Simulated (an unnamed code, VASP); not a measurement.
Two plane-wave programs on InSb

INCAR

```
PREC = Accurate
ENCUT = 500
EDIFF = 1E-6
ISMEAR = -4
SIGMA = 0.1
LREAL = F
LASPH = T
NELM = 200
ALGO = Normal
ISIF = 2
LWAVE = F
LCHARG = T
ISPIN = 2
MAGMOM = 0 0
LORBIT = 11
GGA = PE
LELF = T
LVHAR = T
NBANDS = 20
GGA_COMPAT = F
```

File KPOINTS:

```
Automatic mesh
0
Gamma
  4 4 4
```

File POSCAR:

```
InSb
1.0
    0.0000000000      3.3166107078      3.3166107078
    3.3166107078      0.0000000000      3.3166107078
    3.3166107078      3.3166107078      0.0000000000
In Sb
1 1
Direct
    0.0000000000      0.0000000000      0.0000000000
    0.2500000000      0.2500000000      0.2500000000
```

Input for the unnamed code:

```yaml
crystal:
  lattice:
    - [0.0, 3.3166107078, 3.3166107078]
    - [3.3166107078, 0.0, 3.3166107078]
    - [3.3166107078, 3.3166107078, 0.0]
  atoms:
    - { symbol: In, position: [0.0, 0.0, 0.0] }
    - { symbol: Sb, position: [0.25, 0.25, 0.25] }
basis:
  ecutwfc: 420
kpoints:
  mp_grid: { grid: [4, 4, 4] }
hamiltonian:
  xc: pbe
scf:
  occupations: { method: tetrahedron_uncorrected }
  n_extra_bands: 12
output:
  forces: true
  stress: true
  eigenvalues: true
magnetization:
  spin_polarized: true
  initial_magnetization: 3.0
```

Alike in both runs: task single point; functional PBE; k mesh 4 × 4 × 4; collinear spin.

|  | VASP | unnamed code |
| --- | --- | --- |
| version | VASP 6.6.1 | unnamed code |
| potentials or method | VASP PAW PBE potentials, release 64 (In_d, Sb) | scalar-relativistic, plane waves, PAW |
| plane-wave cutoff (eV) | 500 | 420 |
| occupations | tetrahedron | tetrahedron-uncorrected |
| valence electrons in the cell | 18 | 28 |

VASP gave:

* gap on the k mesh at the Fermi level (eV): none
* pressure (GPa): 0.4

Problem. What did the unnamed code give for the same quantities?

Solution. gap on the k mesh at the Fermi level (eV): none; pressure (GPa): 0.5.

A gap of «none» marks a metal or a gap that the smearing closes. VASP's potentials hold 18 valence electrons a cell and the unnamed code's 28, so a difference there can come from the potentials and not from the codes. The unnamed code's warnings: band table not solved further, seeded moment not kept.

The k mesh is coarse, so the values compare programs but aren't converged. Neither program's run includes spin-orbit coupling.

How long it took:

- unnamed code: 9.7 s of wall time on 1 thread (processor not recorded), started by `dft run input.yaml --threads 1 --pin off --max-ram 1331MiB --backend cpu --events-out ev --progress --plain --runs-dir out`.

Each time is that of a single run on a shared host, so it is rough. A run may also have computed things that aren't shown. The unnamed code was a development build.
